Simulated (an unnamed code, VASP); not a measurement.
## Two plane-wave programs on Al2O3

The input INCAR:

```
PREC = Accurate
ENCUT = 1340
EDIFF = 1E-7
ISMEAR = -1
SIGMA = 0.05
LREAL = F
LASPH = T
NELM = 120
ALGO = Normal
ISIF = 3
LWAVE = F
LCHARG = F
GGA = PS
IBRION = 2
NSW = 60
EDIFFG = -0.01
GGA_COMPAT = F
NELMIN = 4
```

KPOINTS

```
Automatic mesh
0
Gamma
  10 10 4
```

The input POSCAR:

```
Al2O3
1.0
    3.0174825440      0.0000000000      0.0000000000
   -1.5087412720      2.6132165386      0.0000000000
    0.0000000000      0.0000000000      7.5746360022
Al O
2 3
Direct
    0.0000000000      0.0000000000      0.7220490000
    0.0000000000      0.0000000000      0.2779510000
    0.0000000000      0.0000000000      0.5000000000
    0.6666666667      0.3333333333      0.8005460000
    0.3333333333      0.6666666667      0.1994540000
```

input.yaml

```yaml
crystal:
  lattice:
    - [3.017482544, 0.0, 0.0]
    - [-1.508741272, 2.6132165386, 0.0]
    - [0.0, 0.0, 7.5746360022]
  atoms:
    - { symbol: Al, position: [0.0, 0.0, 0.722049] }
    - { symbol: Al, position: [0.0, 0.0, 0.277951] }
    - { symbol: O, position: [0.0, 0.0, 0.5] }
    - { symbol: O, position: [0.6666666667, 0.3333333333, 0.800546] }
    - { symbol: O, position: [0.3333333333, 0.6666666667, 0.199454] }
hamiltonian:
  xc: pbesol
  pseudopotentials: { kind: paw }
kpoints:
  mp_grid: { grid: [10, 10, 4] }
scf:
  occupations: { method: fermi_dirac, width: 0.05 }
output:
  forces: true
  stress: true
  eigenvalues: true
relax:
  f_tol: 0.01
  max_steps: 40
  cell: { stress_tol: 0.05 }
```

Alike in both runs: task relaxation of cell and atoms; functional PBEsol; k mesh 10 × 10 × 4; occupations fermi-dirac, width 0.05 eV; no spin polarisation.

|  | VASP | unnamed code |
| --- | --- | --- |
| version | VASP 6.6.1 | unnamed code |
| potentials or method | VASP PAW PBE potentials, release 64 (Al, O_h) | unnamed-code PAW |
| plane-wave cutoff (eV) | 1340 | 420 |
| valence electrons in the cell | 24 | 24 |

The unnamed code gave:

- gap on the k mesh at the Fermi level, each at its own relaxed structure (eV): 2.40
- relaxed volume (Å³/atom): 12.33
- relaxed length of the cell vector where the two differ most in proportion (Å): 7.972

Problem. What did VASP give for the same quantities?

Solution. gap on the k mesh at the Fermi level, each at its own relaxed structure (eV): 2.34; relaxed volume (Å³/atom): 11.89; relaxed length of the cell vector where the two differ most in proportion (Å): 7.691.

VASP's potentials were made for PBE, not for PBEsol.

Noted on the unnamed code's run: the plane-wave basis is chosen anew once the cell has moved, so the energies of steps on either side of that aren't comparable.

Time and hardware:

- unnamed code: 21 s of wall time on 2 threads of an Arm Neoverse V2, started by `dft run input.yaml --threads 2 --pin off --max-ram 5632MiB --backend cpu --events-out ev --progress --plain --runs-dir out`.

Each run was timed once on a shared host, so it is rough. The unnamed code's time covers its whole relaxation, of 16 steps. The unnamed code was a development build. These times show the scale of the cost.
